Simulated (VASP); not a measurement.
# BiSbS4 (P6/mmm) in VASP: single point with PBE

Aim: the single point of BiSbS4 with PBE.

Everything below comes from runs of VASP 6.6.1. Logs are shortened: lines on timing, memory, paths and dates and some standing lists are left out, and cuts for length are marked.

## (1) The cell of the first run

It takes space group P6/mmm (No. 191, hexagonal). The conventional cell has a = 4.537 Å, b = 4.537 Å, c = 7.047 Å, α = 90.00°, β = 90.00°, γ = 120.00°. Sb (site symmetry 6/mmm) has 12 S at 3.14 Å and 2 Bi at 3.52 Å within 4.1 Å. Bi (site symmetry 6/mmm) has 12 S at 3.17 Å and 2 Sb at 3.52 Å within 4.2 Å. Within 3.6 Å of S (site symmetry 3m) lie 5 S at 2.62 to 3.57 Å and 3 Sb at 3.14 Å and 3 Bi at 3.17 Å.

## (2) Single point, PBE

The input, INCAR:

```
ALGO     = Normal         # electronic algorithm
EDIFF    = 1E-6           # SCF threshold, eV
ENCUT    = 500            # plane-wave cutoff, eV
GGA      = PE             # functional
GGA_COMPAT= False        
ISIF     = 2              # what is computed and relaxed
ISMEAR   = 0              # smearing method
LASPH    = True           # aspherical terms in the spheres
LCHARG   = True           # write CHGCAR
LELF     = True           # ELF
LREAL    = False          # projectors in reciprocal space
LVHAR    = True         
LWAVE    = False          # write WAVECAR
NBANDS   = 56             # bands
NELM     = 120            # most SCF steps
PREC     = Accurate       # precision mode
SIGMA    = 0.2            # smearing width, eV
```

The input, KPOINTS:

```
k-points
0
Gamma
  6 6 2
```

The input, POSCAR:

```
BiSbS4
1.0
    4.5365702204      0.0000000031      0.0000000000
   -2.2682851129      3.9287850553      0.0000000000
    0.0000000000      0.0000000000     14.0938715865
Sb Bi S
2 2 8
Direct
    0.0000000000      1.0000000000      0.0000000000
    0.0000000000      1.0000000000      0.5000000000
    0.0000000000      1.0000000000      0.2500000000
    0.0000000000      1.0000000000      0.7500000000
    0.3333333333      0.6666666667      0.3766424241
    0.3333333333      0.6666666667      0.8766424241
    0.3333333333      0.6666666667      0.1233575759
    0.3333333333      0.6666666667      0.6233575759
    0.6666666667      0.3333333333      0.3766424241
    0.6666666667      0.3333333333      0.8766424241
    0.6666666667      0.3333333333      0.1233575759
    0.6666666667      0.3333333333      0.6233575759
```

Potentials or basis: VASP PAW PBE potentials, release 64 (Sb, Bi_d, S).

Command:

```
$ cat potpaw_PBE.64/Sb/POTCAR potpaw_PBE.64/Bi_d/POTCAR potpaw_PBE.64/S/POTCAR > POTCAR
$ mpirun -np 1 vasp_std > vasp.out
```

OUTCAR:

```text
EDIFF = 1E-6
   ENCUT = 500
   GGA = PE
   ISIF = 2
   ISMEAR = 0
   LASPH = True
   LREAL = False
   NELM = 120
   PREC = Accurate

 ion  position               nearest neighbor table
   1  0.000  0.000  0.000-   6 3.14   7 3.14  10 3.14  11 3.14   6 3.14   7 3.14  10 3.14  11 3.14
                            10 3.14  11 3.14   6 3.14   7 3.14   3 3.52   4 3.52
   2  0.000  0.000  0.500-   5 3.14   8 3.14   9 3.14  12 3.14   5 3.14   8 3.14   9 3.14  12 3.14
                             9 3.14  12 3.14   5 3.14   8 3.14   3 3.52   4 3.52
   3  0.000  0.000  0.250-   5 3.17   7 3.17   9 3.17  11 3.17   5 3.17   7 3.17   9 3.17  11 3.17
                             9 3.17  11 3.17   5 3.17   7 3.17   1 3.52   2 3.52
   4  0.000  0.000  0.750-   6 3.17   8 3.17  10 3.17  12 3.17   6 3.17   8 3.17  10 3.17  12 3.17
                            10 3.17  12 3.17   6 3.17   8 3.17   1 3.52   2 3.52
   5  0.333  0.667  0.377-   9 2.62   9 2.62   9 2.62   2 3.14   2 3.14   2 3.14   3 3.17   3 3.17
                             3 3.17
   6  0.333  0.667  0.877-  10 2.62  10 2.62  10 2.62   1 3.14   1 3.14   1 3.14   4 3.17   4 3.17
                             4 3.17
   7  0.333  0.667  0.123-  11 2.62  11 2.62  11 2.62   1 3.14   1 3.14   1 3.14   3 3.17   3 3.17
                             3 3.17
   8  0.333  0.667  0.623-  12 2.62  12 2.62  12 2.62   2 3.14   2 3.14   2 3.14   4 3.17   4 3.17
                             4 3.17
   9  0.667  0.333  0.377-   5 2.62   5 2.62   5 2.62   2 3.14   2 3.14   2 3.14   3 3.17   3 3.17
[... 14 lines left out ...]
 A1 = (   4.5365702204,   0.0000000031,   0.0000000000)
 A2 = (  -2.2682851129,   3.9287850553,   0.0000000000)
 A3 = (   0.0000000000,   0.0000000000,  14.0938715865)

Analysis of symmetry for initial positions (statically):
=====================================================================
 Subroutine PRICEL returns following result:

  LATTYP: Found a hexagonal cell.
 ALAT       =     4.5365702204
 C/A-ratio  =     1.5533620006

  Lattice vectors:

 A1 = (   4.5365702204,   0.0000000031,   0.0000000000)
 A2 = (  -2.2682851129,   3.9287850553,   0.0000000000)
 A3 = (   0.0000000000,   0.0000000000,   7.0469357933)

   2 primitive cells build up your supercell.

 Routine SETGRP: Setting up the symmetry group for a
 hexagonal supercell.

 Subroutine GETGRP returns: Found 24 space group operations
 (whereof 24 operations were pure point group operations)
 out of a pool of 24 trial point group operations.

The static configuration has the point symmetry D_6h.

Analysis of symmetry for dynamics (positions and initial velocities):
=====================================================================
 Subroutine PRICEL returns following result:

  LATTYP: Found a hexagonal cell.
 ALAT       =     4.5365702204
 C/A-ratio  =     1.5533620006

  Lattice vectors:

 A1 = (   4.5365702204,   0.0000000031,   0.0000000000)
 A2 = (  -2.2682851129,   3.9287850553,   0.0000000000)
 A3 = (   0.0000000000,   0.0000000000,   7.0469357933)

   2 primitive cells build up your supercell.

 Routine SETGRP: Setting up the symmetry group for a
 hexagonal supercell.

 Subroutine GETGRP returns: Found 24 space group operations
 (whereof 24 operations were pure point group operations)
 out of a pool of 24 trial point group operations.

The dynamic configuration has the point symmetry D_6h.

 Subroutine INISYM returns: Found 24 space group operations
 (whereof 24 operations are pure point group operations),
 and found     2 'primitive' translations

----------------------------------------------------------------------------------------

                                     Primitive cell

  volume of cell :     125.5990

  direct lattice vectors                    reciprocal lattice vectors
     4.536570220  0.000000003  0.000000000     0.220430843  0.127265807  0.000000000
    -2.268285113  3.928785055  0.000000000    -0.000000000  0.254531614  0.000000000
     0.000000000  0.000000000  7.046935793     0.000000000  0.000000000  0.141905649

  length of vectors
     4.536570220  4.536570220  7.046935793     0.254531614  0.254531614  0.141905649

[... 28 lines left out ...]
     0.036738474  0.021210968  0.000000000     0.166666667 -0.000000000  0.000000000
    -0.000000000  0.042421936  0.000000000     0.000000000  0.166666667  0.000000000
     0.000000000  0.000000000  0.035476412     0.000000000  0.000000000  0.500000000

  Length of vectors
     0.042421936  0.042421936  0.035476412

  Shift w.r.t. Gamma in fractional coordinates (k-lattice)
     0.000000000  0.000000000  0.000000000

 Subroutine IBZKPT returns following result:
 ===========================================

 Found     14 irreducible k-points:

 Following reciprocal coordinates:
            Coordinates               Weight
  0.000000  0.000000  0.000000      1.000000
  0.166667 -0.000000  0.000000      6.000000
  0.333333 -0.000000  0.000000      6.000000
  0.500000  0.000000  0.000000      3.000000
  0.166667  0.166667  0.000000      6.000000
  0.333333  0.166667  0.000000     12.000000
  0.333333  0.333333  0.000000      2.000000
  0.000000  0.000000  0.500000      1.000000
  0.166667 -0.000000  0.500000      6.000000
  0.333333 -0.000000  0.500000      6.000000
  0.500000  0.000000  0.500000      3.000000
  0.166667  0.166667  0.500000      6.000000
  0.333333  0.166667  0.500000     12.000000
  0.333333  0.333333  0.500000      2.000000
   k-points           NKPTS =     14   k-points in BZ     NKDIM =     14   number of bands    NBANDS=     56
   number of dos      NEDOS =    301   number of ions     NIONS =     12
   total plane-waves  NPLWV = 139968
   dimension x,y,z NGX =    36 NGY =   36 NGZ =  108
   dimension x,y,z NGXF=    72 NGYF=   72 NGZF=  216
   ions per type =               2   2   8
   NGX,Y,Z   is equivalent  to a cutoff of  13.19, 13.19, 12.74 a.u.
   NGXF,Y,Z  is equivalent  to a cutoff of  26.38, 26.38, 25.48 a.u.
 SYSTEM =  unknown system
   PREC   = accura    normal or accurate (medium, high low for compatibility)
   ISTART =      0    job   : 0-new  1-cont  2-samecut
   ICHARG =      2    charge: 1-file 2-atom 10-const
   ISPIN  =      1    spin polarized calculation?
   LNONCOLLINEAR =      F non collinear calculations
   LSORBIT =      F    spin-orbit coupling
   LASPH  =      T    aspherical Exc in radial PAW
   ENCUT  =  500.0 eV  36.75 Ry    6.06 a.u.   8.27  8.27 25.70*2*pi/ulx,y,z
   NELM   =    120;   NELMIN=  2; NELMDL= -5     # of ELM steps
   EDIFF  = 0.1E-05   stopping-criterion for ELM
   LREAL  =      F    real-space projection
   EDIFFG = 0.1E-04   stopping-criterion for IOM
   NSW    =      0    number of steps for IOM
   IBRION =     -1    ionic relax: 0-MD 1-quasi-New 2-CG
   NFREE  =      0    steps in history (QN), initial steepest desc. (CG)
   ISIF   =      2    stress and relaxation
   ISYM   =      2    0-nonsym 1-usesym 2-fastsym
   POTIM  = 0.5000    time-step for ionic-motion
   TEBEG  =    0.0;   TEEND  =   0.0 temperature during run
   PSTRESS=    0.0 pullay stress
   NELECT =      88.0000    total number of electrons
   NUPDOWN=      -1.0000    fix difference up-down
   EMIN   =  10.00;   EMAX   =-10.00  energy-range for DOS
   EFERMI =   0.00;   METHOD = LEGACY
   ISMEAR =     0;   SIGMA  =   0.20  broadening in eV -4-tet -1-fermi 0-gaus
   EFERMI_NEDOS =   21; number of points for ismear=-14 and -15
   IALGO  =     38    algorithm
   IMIX   =      4    mixing-type and parameters
     AMIX     =   0.40;   BMIX     =  1.00
     AMIX_MAG =   1.60;   BMIX_MAG =  1.00
  volume/ion in A,a.u.               =      20.93       141.26
  Fermi-wavevector in a.u.,A,eV,Ry     =   1.154065  2.180867 18.121141  1.331866
  Thomas-Fermi vector in A             =   2.290704
   LORBIT       =      0    0 simple, 1 ext, 2 COOP (PROOUT), +10 PAW based schemes
   GGA     = PE    functional components
   LHFCALC =     F    Hartree Fock is set to
   AEXX    =    0.0000 exact exchange contribution
   IVDW    =     0    specifies the selected vdW correction
   LEPSILON=     F    determine dielectric tensor
   LRPA    =     F    only Hartree local field effects (RPA)
 non-spin polarized calculation
 Gauss-broadening in eV      SIGMA  =   0.20
  energy-cutoff  :      500.00
  volume of cell :      251.20
 maximum number of plane-waves:      6394
 NGX is ok and might be reduce to    36

 number of electron      87.9999996 magnetization

 Free energy of the ion-electron system (eV)
  ---------------------------------------------------
  ext. energy  EPLUGINS =         0.00000000
  ---------------------------------------------------
  free energy    TOTEN  =       -43.35869164 eV

  energy without entropy =      -43.24115464  energy(sigma->0) =      -43.29992314

 E-fermi :   7.4728     XC(G=0): -10.5013

 val. band max:        7.4664885858   @ k =   0.1667  -0.0000   0.0000
 cond. band min:       7.4746836869   @ k =   0.1667   0.1667   0.5000
 fundamental gap:      0.0081951011
 Fermi energy:         7.4728068033

 k-point     1 :       0.0000    0.0000    0.0000
  band No.  band energies     occupation
      1     -16.0686      2.00000
      2     -16.0686      2.00000
      3     -16.0584      2.00000
      4     -16.0584      2.00000
      5     -16.0584      2.00000
      6     -16.0584      2.00000
[... 815 lines left out ...]
     55       9.8987      0.00000
     56       9.8987      0.00000

------------------------ aborting loop because EDIFF is reached ----------------------------------------

  FORCE on cell =-STRESS in cart. coord.  units (eV):
  Direction    XX          YY          ZZ          XY          YZ          ZX
  --------------------------------------------------------------------------------------
  -------------------------------------------------------------------------------------
  Total       -0.6890082     -0.6890082     -1.6461750      0.0000000      0.0000000      0.0000000
  in kB       -4.3945942     -4.3945942    -10.4995422      0.0000000      0.0000000      0.0000000
  external PRESSURE =      -6.4295769 kB  Pullay stress =       0.0000000 kB

 VOLUME and BASIS-vectors are now :
 -----------------------------------------------------------------------------
  energy-cutoff  :      500.00
  volume of cell :      251.20
      direct lattice vectors                 reciprocal lattice vectors
     4.536570220  0.000000003  0.000000000     0.220430843  0.127265807  0.000000000
    -2.268285113  3.928785055  0.000000000    -0.000000000  0.254531614  0.000000000
     0.000000000  0.000000000 14.093871587     0.000000000  0.000000000  0.070952825

 POSITION                                       TOTAL-FORCE (eV/Angst)
 -----------------------------------------------------------------------------------
      0.00000      0.00000      0.00000         0.000000     -0.000000      0.000000
      0.00000      0.00000      7.04694         0.000000     -0.000000      0.000000
      0.00000      0.00000      3.52347         0.000000     -0.000000      0.000000
      0.00000      0.00000     10.57040         0.000000     -0.000000      0.000000
     -0.00000      2.61919      5.30835         0.000000     -0.000000      0.021501
     -0.00000      2.61919     12.35529         0.000000     -0.000000      0.021501
     -0.00000      2.61919      1.73859         0.000000      0.000000     -0.021501
     -0.00000      2.61919      8.78552         0.000000      0.000000     -0.021501
      2.26829      1.30960      5.30835        -0.000000     -0.000000      0.021501
      2.26829      1.30960     12.35529        -0.000000     -0.000000      0.021501
      2.26829      1.30960      1.73859        -0.000000      0.000000     -0.021501
      2.26829      1.30960      8.78552        -0.000000      0.000000     -0.021501
 -----------------------------------------------------------------------------------
    total drift:                                0.000000      0.000000      0.000000

  FREE ENERGIE OF THE ION-ELECTRON SYSTEM (eV)
  ---------------------------------------------------
  free  energy   TOTEN  =       -43.3586916397 eV

  energy  without entropy=      -43.2411546403  energy(sigma->0) =      -43.29992314
```

Run time: 6.2 min. Hardware: 1 thread of Intel Xeon 8481C, shared host; peak memory 0.45 GiB.

Results:

* Free energy: -43.3587 eV
* Pressure: -0.6 GPa
* Largest force: 0.022 eV/Å
* Band gap on the k mesh: zero (bands 44 and 45 overlap by 1.68 eV)

Forces on the atoms (eV/Å):
```
Sb   0.000  0.000  0.000
Sb   0.000  0.000  0.000
Bi   0.000  0.000  0.000
Bi   0.000  0.000  0.000
S    0.000  0.000  0.022
S    0.000  0.000  0.022
S    0.000  0.000 -0.022
S    0.000  0.000 -0.022
S    0.000  0.000  0.022
S    0.000  0.000  0.022
S    0.000  0.000 -0.022
S    0.000  0.000 -0.022
```

Stress tensor (GPa, compression positive):
```
-0.44  0.00  0.00
 0.00 -0.44  0.00
 0.00  0.00 -1.05
```

Caveat: spin-orbit coupling is left out, which moves the levels of the heavy elements.
